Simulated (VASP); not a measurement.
# Ta3N (I4/mmm) in VASP: further runs

Runs on Ta3N. Level: r2SCAN. Tasks: single point.

Everything below comes from runs of VASP 6.6.1. Logs are shortened: lines on timing, memory, paths and dates and some standing lists are left out, and cuts for length are marked.

### Step 1. The cell of the first run

It takes space group I4/mmm (No. 139, tetragonal). The conventional cell has a = 3.775 Å, b = 3.775 Å, c = 8.433 Å, α = 90.00°, β = 90.00°, γ = 90.00°. Ta (site symmetry 4/mmm) has 4 N at 2.67 Å and 8 Ta at 2.83 Å within 3.5 Å. Ta (site symmetry -4m2) has 8 Ta at 2.67 to 2.83 Å and 4 N at 2.83 Å within 3.5 Å. N (site symmetry 4/mmm) has 12 Ta at 2.67 to 2.83 Å within 3.5 Å.

### Step 2. Single point, r2SCAN

POSCAR

```
Ta3N
1.0
   -1.8876571203      1.8876571203      4.2165847362
    1.8876571203     -1.8876571203      4.2165847362
    1.8876571203      1.8876571203     -4.2165847362
Ta N
3 1
Direct
    0.5000000000      0.5000000000      0.0000000000
    0.2500000000      0.7500000000      0.5000000000
    0.7500000000      0.2500000000      0.5000000000
    0.0000000000      0.0000000000      0.0000000000
```

INCAR.step1

```
SYSTEM = Ta3N
  PREC = Accurate
  ENCUT = 770
  ISMEAR = 0
  SIGMA = 0.1
  LREAL = .FALSE.
  LASPH = .TRUE.
  NELM = 120
  NBANDS = 30
  GGA = PE
  ALGO = Normal
  EDIFF = 1E-5
  LWAVE = .TRUE.
  LCHARG = .FALSE.
  GGA_COMPAT = .FALSE.
```

INCAR.step2

```
SYSTEM = Ta3N
  PREC = Accurate
  ENCUT = 770
  EDIFF = 1E-6
  ISMEAR = 0
  SIGMA = 0.1
  LREAL = .FALSE.
  LASPH = .TRUE.
  NELM = 120
  ALGO = Normal
  ISIF = 2
  LWAVE = .FALSE.
  LCHARG = .FALSE.
  METAGGA = R2SCAN
  LMIXTAU = .TRUE.
  NBANDS = 30
  ISTART = 1
  GGA_COMPAT = .FALSE.
```

KPOINTS

```
Automatic mesh
0
G
  6 6 6
  0 0 0
```

Potentials or basis: VASP PAW PBE potentials, release 64 (Ta_sv_GW, N).

Launch:

```
$ cat potpaw_PBE.64/Ta_sv_GW/POTCAR potpaw_PBE.64/N/POTCAR > POTCAR
$ cp INCAR.step1 INCAR
$ mpirun -np 1 vasp_std > vasp.out
$ cp INCAR.step2 INCAR
$ mpirun -np 1 vasp_std > vasp.out
```

OUTCAR:

```text
SYSTEM = Ta3N
   PREC = Accurate
   ENCUT = 770
   EDIFF = 1E-6
   ISMEAR = 0
   LREAL = .FALSE.
   LASPH = .TRUE.
   NELM = 120
   ISIF = 2
   METAGGA = R2SCAN
   ISTART = 1

 ion  position               nearest neighbor table
   1  0.500  0.500  0.000-   2 2.83   3 2.83   2 2.83   3 2.83   2 2.83   3 2.83   2 2.83   3 2.83

   2  0.250  0.750  0.500-   3 2.67   3 2.67   3 2.67   3 2.67   1 2.83   1 2.83   1 2.83   1 2.83

   3  0.750  0.250  0.500-   2 2.67   2 2.67   2 2.67   2 2.67   1 2.83   1 2.83   1 2.83   1 2.83

   4  0.000  0.000  0.000-

  LATTYP: Found a body centered tetragonal cell.
 ALAT       =     3.7753142406
 C/A-ratio  =     2.2337662337

  Lattice vectors:

 A1 = (  -1.8876571203,   1.8876571203,   4.2165847362)
 A2 = (   1.8876571203,  -1.8876571203,   4.2165847362)
 A3 = (   1.8876571203,   1.8876571203,  -4.2165847362)

Analysis of symmetry for initial positions (statically):
=====================================================================
 Subroutine PRICEL returns:
 Original cell was already a primitive cell.

 Routine SETGRP: Setting up the symmetry group for a
 body centered tetragonal supercell.

 Subroutine GETGRP returns: Found 16 space group operations
 (whereof 16 operations were pure point group operations)
 out of a pool of 16 trial point group operations.

The static configuration has the point symmetry D_4h.

Analysis of symmetry for dynamics (positions and initial velocities):
=====================================================================
 Subroutine PRICEL returns:
 Original cell was already a primitive cell.

 Routine SETGRP: Setting up the symmetry group for a
 body centered tetragonal supercell.

 Subroutine GETGRP returns: Found 16 space group operations
 (whereof 16 operations were pure point group operations)
 out of a pool of 16 trial point group operations.

The dynamic configuration has the point symmetry D_4h.

 Subroutine INISYM returns: Found 16 space group operations
 (whereof 16 operations are pure point group operations),
 and found     1 'primitive' translations

----------------------------------------------------------------------------------------

                                     Primitive cell

  volume of cell :      60.0990

  direct lattice vectors                    reciprocal lattice vectors
[... 89 lines left out ...]
   ENCUT  =  770.0 eV  56.59 Ry    7.52 a.u.  11.29 11.29 11.29*2*pi/ulx,y,z
   NELM   =    120;   NELMIN=  2; NELMDL=  0     # of ELM steps
   EDIFF  = 0.1E-05   stopping-criterion for ELM
   LREAL  =      F    real-space projection
   EDIFFG = 0.1E-04   stopping-criterion for IOM
   NSW    =      0    number of steps for IOM
   IBRION =     -1    ionic relax: 0-MD 1-quasi-New 2-CG
   NFREE  =      0    steps in history (QN), initial steepest desc. (CG)
   ISIF   =      2    stress and relaxation
   ISYM   =      2    0-nonsym 1-usesym 2-fastsym
   POTIM  = 0.5000    time-step for ionic-motion
   TEBEG  =    0.0;   TEEND  =   0.0 temperature during run
   PSTRESS=    0.0 pullay stress
   NELECT =      44.0000    total number of electrons
   NUPDOWN=      -1.0000    fix difference up-down
   EMIN   =  10.00;   EMAX   =-10.00  energy-range for DOS
   EFERMI =   0.00;   METHOD = LEGACY
   ISMEAR =     0;   SIGMA  =   0.10  broadening in eV -4-tet -1-fermi 0-gaus
   EFERMI_NEDOS =   21; number of points for ismear=-14 and -15
   IALGO  =     38    algorithm
   IMIX   =      4    mixing-type and parameters
     AMIX     =   0.40;   BMIX     =  1.00
     AMIX_MAG =   1.60;   BMIX_MAG =  1.00
  volume/ion in A,a.u.               =      15.02       101.39
  Fermi-wavevector in a.u.,A,eV,Ry     =   1.475491  2.788275 29.620905  2.177075
  Thomas-Fermi vector in A             =   2.590134
   LORBIT       =      0    0 simple, 1 ext, 2 COOP (PROOUT), +10 PAW based schemes
   METAGGA = R2SCAN    functional components
   LHFCALC =     F    Hartree Fock is set to
   AEXX    =    0.0000 exact exchange contribution
   IVDW    =     0    specifies the selected vdW correction
   LEPSILON=     F    determine dielectric tensor
   LRPA    =     F    only Hartree local field effects (RPA)
 non-spin polarized calculation
 Gauss-broadening in eV      SIGMA  =   0.10
  energy-cutoff  :      770.00
  volume of cell :       60.10
 maximum number of plane-waves:      2930
 NGX is ok and might be reduce to    48

 number of electron      44.0000001 magnetization

 Free energy of the ion-electron system (eV)
  ---------------------------------------------------
  ext. energy  EPLUGINS =         0.00000000
  ---------------------------------------------------
  free energy    TOTEN  =      -158.43256412 eV

  energy without entropy =     -158.41921737  energy(sigma->0) =     -158.42589075

 E-fermi :  10.7133     XC(G=0): -14.0211

 val. band max:       10.7016375746   @ k =  -0.3333   0.3333   0.1667
 cond. band min:      10.7348823249   @ k =  -0.1667   0.1667   0.1667
 fundamental gap:      0.0332447504
 Fermi energy:        10.7132502028

 k-point     1 :       0.0000    0.0000    0.0000
  band No.  band energies     occupation
      1     -58.9741      2.00000
      2     -58.7896      2.00000
      3     -58.6503      2.00000
      4     -25.3656      2.00000
      5     -25.3037      2.00000
      6     -25.3037      2.00000
[... 781 lines left out ...]
     29      15.6522      0.00000
     30      16.0251      0.00000

 [... further k-points ...]

------------------------ aborting loop because EDIFF is reached ----------------------------------------

  FORCE on cell =-STRESS in cart. coord.  units (eV):
  Direction    XX          YY          ZZ          XY          YZ          ZX
  --------------------------------------------------------------------------------------
  -------------------------------------------------------------------------------------
  Total        0.7657832      0.7657832      2.5189828      0.0000000     -0.0000000      0.0000000
  in kB       20.4149998     20.4149998     67.1535142      0.0000000     -0.0000000      0.0000000
  external PRESSURE =      35.9945046 kB  Pullay stress =       0.0000000 kB

 VOLUME and BASIS-vectors are now :
 -----------------------------------------------------------------------------
  energy-cutoff  :      770.00
  volume of cell :       60.10
      direct lattice vectors                 reciprocal lattice vectors
    -1.887657120  1.887657120  4.216584736     0.000000000  0.264878613  0.118579379
     1.887657120 -1.887657120  4.216584736     0.264878613  0.000000000  0.118579379
     1.887657120  1.887657120 -4.216584736     0.264878613  0.264878613  0.000000000

 POSITION                                       TOTAL-FORCE (eV/Angst)
 -----------------------------------------------------------------------------------
      0.00000      0.00000      4.21658        -0.000000      0.000000      0.000000
      1.88766      0.00000      2.10829        -0.000000      0.000000      0.000000
      0.00000      1.88766      2.10829         0.000000     -0.000000     -0.000000
      0.00000      0.00000      0.00000        -0.000000      0.000000      0.000000
 -----------------------------------------------------------------------------------
    total drift:                                0.000000     -0.000000      0.000000

  FREE ENERGIE OF THE ION-ELECTRON SYSTEM (eV)
  ---------------------------------------------------
  free  energy   TOTEN  =      -158.4325641205 eV

  energy  without entropy=     -158.4192173698  energy(sigma->0) =     -158.42589075
```

OSZICAR.step1:

```text
N       E                     dE             d eps       ncg     rms          rms(c)
DAV:   1     0.504800494265E+03    0.50480E+03   -0.33827E+04  1800   0.201E+03
DAV:   2    -0.145611545733E+02   -0.51936E+03   -0.50306E+03  2346   0.477E+02
DAV:   3    -0.494461881471E+02   -0.34885E+02   -0.33909E+02  2476   0.119E+02
DAV:   4    -0.506610354718E+02   -0.12148E+01   -0.12122E+01  2340   0.201E+01
DAV:   5    -0.506769207873E+02   -0.15885E-01   -0.15875E-01  2442   0.267E+00    0.154E+02
DAV:   6    -0.485725445454E+02    0.21044E+01   -0.15023E+01  2612   0.206E+01    0.116E+02
DAV:   7    -0.537875424644E+02   -0.52150E+01   -0.30238E+01  2656   0.258E+01    0.331E+01
DAV:   8    -0.472523062799E+02    0.65352E+01   -0.21509E+01  2512   0.213E+01    0.681E+00
DAV:   9    -0.473795478582E+02   -0.12724E+00   -0.13471E+00  2110   0.447E+00    0.201E+01
DAV:  10    -0.473718794344E+02    0.76684E-02   -0.64619E-02  2232   0.149E+00    0.107E+01
DAV:  11    -0.473691409073E+02    0.27385E-02   -0.70537E-03  2136   0.530E-01    0.235E+00
DAV:  12    -0.473726877178E+02   -0.35468E-02   -0.21143E-02  2342   0.104E+00    0.144E+01
DAV:  13    -0.473698582817E+02    0.28294E-02   -0.34547E-03  2538   0.300E-01    0.645E+00
DAV:  14    -0.473693113751E+02    0.54691E-03   -0.99524E-04  2134   0.144E-01    0.279E+00
DAV:  15    -0.473691355953E+02    0.17578E-03   -0.21074E-04  2370   0.789E-02    0.100E+00
DAV:  16    -0.473690877097E+02    0.47886E-04   -0.58102E-05  2146   0.407E-02    0.400E-01
DAV:  17    -0.473690751603E+02    0.12549E-04   -0.22147E-05  1850   0.273E-02    0.150E-01
DAV:  18    -0.473690743894E+02    0.77082E-06   -0.21703E-06  1224   0.100E-02
   1 F= -.47369074E+02 E0= -.47361549E+02  d E =-.150509E-01
```

Run time: 9.8 min. Hardware: 1 thread of Intel Xeon Platinum 8488C (Sapphire Rapids), shared host; peak memory 0.42 GiB.

Results:

```
Free energy            : -158.4326 eV
Pressure               : 3.6 GPa
Band gap on the k mesh : zero (bands 22 and 23 overlap by 1.38 eV)
```

Caveat: the cell stands under pressure; the PAW data sets were made with another functional, which shifts forces and pressure a little; spin-orbit coupling is left out, which moves the levels of the heavy elements.

### Step 3. Single point, r2SCAN, collinear spin

POSCAR is that of step 2.

INCAR.step1

```
PREC     = Accurate       # precision mode
ENCUT    = 770            # plane-wave cutoff, eV
ISMEAR   = 0              # smearing method
SIGMA    = 0.1            # smearing width, eV
LREAL    = False          # projectors in reciprocal space
LASPH    = True           # aspherical terms in the spheres
NELM     = 200            # most SCF steps
ISPIN    = 2              # spin polarisation
MAGMOM   = 1 1 1 0        # initial moments
LMAXMIX  = 4              # l up to which the mixer works
NBANDS   = 34             # bands
GGA      = PE             # functional
ALGO     = Normal         # electronic algorithm
EDIFF    = 1E-5           # SCF threshold, eV
LWAVE    = True           # write WAVECAR
LCHARG   = False          # write CHGCAR
GGA_COMPAT= False
```

INCAR.step2

```
PREC     = Accurate       # precision mode
ENCUT    = 770            # plane-wave cutoff, eV
EDIFF    = 1E-6           # SCF threshold, eV
ISMEAR   = 0              # smearing method
SIGMA    = 0.1            # smearing width, eV
LREAL    = False          # projectors in reciprocal space
LASPH    = True           # aspherical terms in the spheres
NELM     = 200            # most SCF steps
ALGO     = Normal         # electronic algorithm
ISIF     = 2              # what is computed and relaxed
LWAVE    = False          # write WAVECAR
LCHARG   = False          # write CHGCAR
ISPIN    = 2              # spin polarisation
MAGMOM   = 1 1 1 0        # initial moments
LORBIT   = 11             # projections on sites
LMAXMIX  = 4              # l up to which the mixer works
METAGGA  = R2SCAN         # meta-GGA
LMIXTAU  = True         
NBANDS   = 34             # bands
ISTART   = 1            
GGA_COMPAT= False
```

KPOINTS

```
regular mesh
0
Gamma
  6 6 6
```

Potentials or basis: VASP PAW PBE potentials, release 64 (Ta_sv_GW, N).

Launch:

```
$ cat potpaw_PBE.64/Ta_sv_GW/POTCAR potpaw_PBE.64/N/POTCAR > POTCAR
$ cp INCAR.step1 INCAR
$ mpirun -np 1 vasp_std > vasp.out
$ cp INCAR.step2 INCAR
$ mpirun -np 1 vasp_std > vasp.out
```

OUTCAR:

```text
PREC = Accurate
   ENCUT = 770
   EDIFF = 1E-6
   ISMEAR = 0
   LREAL = False
   LASPH = True
   NELM = 200
   ISIF = 2
   ISPIN = 2
   LORBIT = 11
   METAGGA = R2SCAN
   ISTART = 1

 ion  position               nearest neighbor table
   1  0.500  0.500  0.000-   2 2.83   3 2.83   2 2.83   3 2.83   2 2.83   3 2.83   2 2.83   3 2.83

   2  0.250  0.750  0.500-   3 2.67   3 2.67   3 2.67   3 2.67   1 2.83   1 2.83   1 2.83   1 2.83

   3  0.750  0.250  0.500-   2 2.67   2 2.67   2 2.67   2 2.67   1 2.83   1 2.83   1 2.83   1 2.83

   4  0.000  0.000  0.000-

  LATTYP: Found a body centered tetragonal cell.
 ALAT       =     3.7753142406
 C/A-ratio  =     2.2337662337

  Lattice vectors:

 A1 = (  -1.8876571203,   1.8876571203,   4.2165847362)
 A2 = (   1.8876571203,  -1.8876571203,   4.2165847362)
 A3 = (   1.8876571203,   1.8876571203,  -4.2165847362)

Analysis of symmetry for initial positions (statically):
[... 1989 lines left out ...]
  --------------------------------------------------------------------------------------
  -------------------------------------------------------------------------------------
  Total        0.7640389      0.7640389      2.5172655      0.0000000      0.0000000      0.0000000
  in kB       20.3684972     20.3684972     67.1077318      0.0000000      0.0000000      0.0000000
  external PRESSURE =      35.9482421 kB  Pullay stress =       0.0000000 kB

 VOLUME and BASIS-vectors are now :
 -----------------------------------------------------------------------------
  energy-cutoff  :      770.00
  volume of cell :       60.10
      direct lattice vectors                 reciprocal lattice vectors
    -1.887657120  1.887657120  4.216584736     0.000000000  0.264878613  0.118579379
     1.887657120 -1.887657120  4.216584736     0.264878613  0.000000000  0.118579379
     1.887657120  1.887657120 -4.216584736     0.264878613  0.264878613  0.000000000

 POSITION                                       TOTAL-FORCE (eV/Angst)
 -----------------------------------------------------------------------------------
      0.00000      0.00000      4.21658        -0.000000      0.000000      0.000000
      1.88766      0.00000      2.10829         0.000000     -0.000000      0.000000
      0.00000      1.88766      2.10829        -0.000000      0.000000     -0.000000
      0.00000      0.00000      0.00000        -0.000000      0.000000      0.000000
 -----------------------------------------------------------------------------------
    total drift:                                0.000000     -0.000000      0.000000

  FREE ENERGIE OF THE ION-ELECTRON SYSTEM (eV)
  ---------------------------------------------------
  free  energy   TOTEN  =      -158.4325641724 eV

  energy  without entropy=     -158.4192166162  energy(sigma->0) =     -158.42589039

 total charge

# of ion       s       p       d       f       tot
--------------------------------------------------
    1        2.787   6.005   2.435   0.035  11.261
    2        2.860   6.001   2.521   0.046  11.427
    3        2.860   6.001   2.521   0.046  11.427
    4        1.320   2.105   0.000   0.000   3.426
--------------------------------------------------
tot          9.827  20.111   7.477   0.126  37.541

 magnetization (x)

# of ion       s       p       d       f       tot
--------------------------------------------------
    1        0.000   0.000  -0.000   0.000   0.000
    2       -0.000   0.000   0.000  -0.000  -0.000
    3       -0.000   0.000   0.000  -0.000  -0.000
    4        0.000  -0.000   0.000   0.000   0.000
--------------------------------------------------
tot         -0.000  -0.000   0.000  -0.000  -0.000
```

OSZICAR.step1:

```text
N       E                     dE             d eps       ncg     rms          rms(c)
DAV:   1     0.480864787565E+03    0.48086E+03   -0.32749E+04  4080   0.175E+03
DAV:   2    -0.168506639569E+02   -0.49772E+03   -0.47770E+03  5152   0.432E+02
DAV:   3    -0.490411728134E+02   -0.32191E+02   -0.31506E+02  5076   0.108E+02
DAV:   4    -0.503209929435E+02   -0.12798E+01   -0.12769E+01  4958   0.194E+01
DAV:   5    -0.503340921715E+02   -0.13099E-01   -0.13094E-01  4946   0.250E+00    0.157E+02
DAV:   6    -0.485731204841E+02    0.17610E+01   -0.11643E+01  5112   0.184E+01    0.107E+02
DAV:   7    -0.538489407667E+02   -0.52758E+01   -0.18568E+01  5128   0.229E+01    0.183E+01
DAV:   8    -0.472716468787E+02    0.65773E+01   -0.12307E+01  5138   0.177E+01    0.165E+01
DAV:   9    -0.473787331245E+02   -0.10709E+00   -0.13104E+00  4168   0.457E+00    0.157E+01
DAV:  10    -0.473735170500E+02    0.52161E-02   -0.28287E-02  4856   0.100E+00    0.122E+01
DAV:  11    -0.473702928418E+02    0.32242E-02   -0.36329E-03  4776   0.329E-01    0.342E+00
DAV:  12    -0.473696276393E+02    0.66520E-03   -0.43912E-03  4296   0.422E-01    0.450E+00
DAV:  13    -0.473704456229E+02   -0.81798E-03   -0.37289E-03  4418   0.424E-01    0.670E+00
DAV:  14    -0.473694393128E+02    0.10063E-02   -0.10217E-03  4454   0.152E-01    0.302E+00
DAV:  15    -0.473691427013E+02    0.29661E-03   -0.30540E-04  4380   0.884E-02    0.112E+00
DAV:  16    -0.473690851005E+02    0.57601E-04   -0.64996E-05  4000   0.378E-02    0.259E-01
DAV:  17    -0.473690791028E+02    0.59977E-05   -0.36220E-06  2130   0.127E-02
   1 F= -.47369079E+02 E0= -.47361553E+02  d E =-.150513E-01  mag=     0.0000
```

Run time: 22 min. Hardware: 1 thread of Intel Xeon 6975P-C (Granite Rapids), shared host; peak memory 0.56 GiB.

Results:

```yaml
Free_energy: -158.4326 eV
Pressure: 3.6 GPa
Band_gap_on_the_k_mesh: zero (filled and empty bands overlap)
Net_moment: 0.00 μB per cell
Valence_electrons_inside_the_program's_atomic_spheres: Ta 11.26, 11.43 (each value once); N 3.43
```

Stress tensor (GPa, compression positive):
```
2.04 0.00 0.00
0.00 2.04 0.00
0.00 0.00 6.71
```

Levels at points of the mesh, in eV from the Fermi level:
Spin up:
| k point | band 18 | band 19 | band 20 | band 21 | band 22 | band 23 | band 24 | band 25 | band 26 | band 27 |
| --- | --- | --- | --- | --- | --- | --- | --- | --- | --- | --- |
| (0.00, 0.00, 0.00) | -3.51 | -2.48 | -2.13 | -1.26 | -0.32 | -0.32 | 1.12 | 1.12 | 2.53 | 2.60 |
| (0.50, 0.00, 0.00) | -2.19 | -1.80 | -0.20 | 0.08 | 0.30 | 0.61 | 0.75 | 0.83 | 1.48 | 1.87 |
| (0.50, 0.50, 0.00) | -3.95 | -2.36 | -0.64 | -0.62 | -0.52 | 1.00 | 1.58 | 2.48 | 2.57 | 2.92 |
| (0.50, 0.50, 0.50) | -3.26 | -3.20 | -3.08 | -3.08 | -2.19 | 0.14 | 1.63 | 2.33 | 2.97 | 3.89 |
Spin down:
```
           k point  band 20  band 21  band 22  band 23  band 24  band 25
(0.00, 0.00, 0.00)    -2.13    -1.26    -0.32    -0.32     1.12     1.12
(0.50, 0.00, 0.00)    -0.20     0.08     0.30     0.61     0.75     0.83
(0.50, 0.50, 0.00)    -0.64    -0.62    -0.52     1.00     1.58     2.48
(0.50, 0.50, 0.50)    -3.08    -3.08    -2.19     0.14     1.63     2.33
```

Caveat: the cell stands under pressure; the PAW data sets were made with another functional, which shifts forces and pressure a little; spin-orbit coupling is left out, which moves the levels of the heavy elements.

The gap in the log of VASP goes by the Fermi energy; the results here count the filled bands.